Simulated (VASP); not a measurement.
## Ge8H3N: single point with PBEsol

System: Ge8H3N, a slab with vacuum.

```
H Ge N
1.0
     8.00445    0.00000    0.00000
     4.00222    6.93206    0.00000
     0.00000    0.00000   18.17475
H Ge N
6 16 2
Direct
  0.16667 0.16667 0.05502
  0.66667 0.16667 0.05502
  0.16667 0.66667 0.05502
  0.66667 0.66667 0.05502
  0.00142 0.49707 0.44494
  0.49975 0.49998 0.44480
  0.16667 0.16667 0.14030
  0.66667 0.16667 0.14030
  0.16667 0.66667 0.14030
  0.66667 0.66667 0.14030
  0.83368 0.33271 0.18500
  0.33359 0.33264 0.18500
  0.83227 0.83539 0.18644
  0.33379 0.83247 0.18500
  0.83893 0.32335 0.31868
  0.33740 0.32348 0.31867
  0.82736 0.84484 0.32127
  0.33078 0.83806 0.31791
  0.00456 0.99693 0.37765
  0.49817 0.99705 0.37775
  0.99816 0.50336 0.35952
  0.49975 0.50011 0.35940
  0.72039 0.05749 0.56872
  0.71215 0.07451 0.50839
```

* Program: VASP 6.6.1
* Task: single point
* Functional: PBEsol
* Potentials or basis: VASP PAW PBE potentials, release 64 (H, Ge_d, N)
* Cutoff: 520 eV
* k mesh: 2 × 2 × 1
* Occupations: gaussian, width 0.05 eV
* Spin: no spin polarisation
* Dipole correction: no
* Further INCAR settings: LREAL = Auto; ALGO = Normal; EDIFF = 1e-06; NBANDS = 138

```yaml
Largest_force: 1.849 eV/Å
Band_gap_on_the_k_mesh: zero (bands 120 and 121 overlap by 0.36 eV)
```

Forces in eV/Å, atoms in the order of the input:
```
H    0.000  0.018 -0.008
H    0.000 -0.018  0.010
H   -0.065 -0.022 -0.092
H    0.064 -0.023 -0.091
H   -0.001  0.000 -0.019
H    0.001  0.000 -0.025
Ge  -0.003 -0.090 -0.008
Ge  -0.001  0.036  0.081
Ge   0.026  0.046  0.051
Ge  -0.028  0.047  0.049
Ge   0.001 -0.002  0.003
Ge   0.001  0.005  0.003
Ge   0.004  0.003 -0.003
Ge  -0.003 -0.005  0.003
Ge  -0.001  0.004 -0.006
Ge  -0.004 -0.004 -0.007
Ge  -0.001  0.000  0.003
Ge   0.008 -0.001 -0.007
Ge  -0.008  0.000  0.008
Ge   0.001 -0.001  0.003
Ge   0.001 -0.003  0.024
Ge   0.005  0.003  0.031
N   -0.003 -0.194  1.835
N    0.005  0.198 -1.839
```

Levels at points of the mesh, in eV from the Fermi level:
| k point | band 118 | band 119 | band 120 | band 121 | band 122 | band 123 |
| --- | --- | --- | --- | --- | --- | --- |
| (0.00, 0.00, 0.00) | -0.42 | -0.21 | 0.34 | 0.37 | 1.00 | 1.41 |
| (0.50, 0.00, 0.00) | -0.53 | -0.52 | -0.14 | 0.04 | 2.00 | 2.04 |
| (0.50, 0.50, 0.00) | -0.53 | -0.52 | -0.14 | 0.04 | 2.00 | 2.04 |
| (0.00, 0.50, 0.00) | -0.61 | -0.42 | -0.15 | -0.02 | 1.95 | 2.05 |

Run time: 46 min on 1 thread of Intel Xeon 8259CL, on a shared host, peak memory 1.1 GiB.

Caveat: the k points lie up to 0.45 Å⁻¹ apart; the standard files for N, O and F lose accuracy on very short bonds; there is no dipole correction, which matters where the two faces differ; the PAW data sets were made with another functional, which shifts forces and pressure a little.
